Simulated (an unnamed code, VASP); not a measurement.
## TiSe: VASP beside the unnamed code

```
Ti Se
1.0
     0.00000    3.10300    3.10300
     3.10300    0.00000    3.10300
     3.10300    3.10300    0.00000
Ti Se
1 1
Cartesian
  0.0000 0.0000 0.0000
  1.5515 1.5515 1.5515
```

Alike in both runs: task single point; functional r2SCAN; k mesh 5 × 5 × 5; occupations gaussian, width 0.05 eV; collinear spin.

|  | VASP | unnamed code |
| --- | --- | --- |
| version | VASP 6.6.1 | unnamed code |
| potentials or method | VASP PAW PBE potentials, release 64 (Ti_sv, Se) | scalar-relativistic, plane waves, PAW |
| plane-wave cutoff (eV) | 550 | 500 |
| valence electrons in the cell | 18 | 28 |

The unnamed code gave:

- gap on the k mesh at the Fermi level (eV): 0.18
- least direct gap on the mesh (eV): 0.20
- pressure (GPa): -4.5
- net moment per atom (μB): 1.00
- size of the moment on the site where the two differ most (μB): 1.63

Q: Which values does VASP return?

A: gap on the k mesh at the Fermi level (eV): 0.15; least direct gap on the mesh (eV): 0.17; pressure (GPa): -4.4; net moment per atom (μB): 1.00; size of the moment on the site where the two differ most (μB): 1.67.

VASP's potentials were made for PBE, not for r2SCAN. Site moments also hang on the region over which each program counts them. The functional is the same, so the differences come from potentials, cutoffs and numerics. VASP's potentials hold 18 valence electrons a cell and the unnamed code's 28, so a difference there can come from the potentials and not from the codes. The unnamed code's warnings: stability check not made.

Cost of the runs:

|  | VASP | unnamed code |
| --- | --- | --- |
| wall time | not given | 20 s |
| run on | 1 core | 2 threads |
| processor | Intel Xeon 8259CL | Arm Neoverse N1 |
| launch command | `mpirun -np 1 vasp_std > vasp.out` | `dft run input.yaml --threads 2 --pin off --max-ram 3072MiB --backend cpu --events-out ev --progress --plain --runs-dir out` |

Each time is that of a single run on a host shared with other jobs, which can slow it. A time includes anything else that the run computed. The unnamed code was a development build.
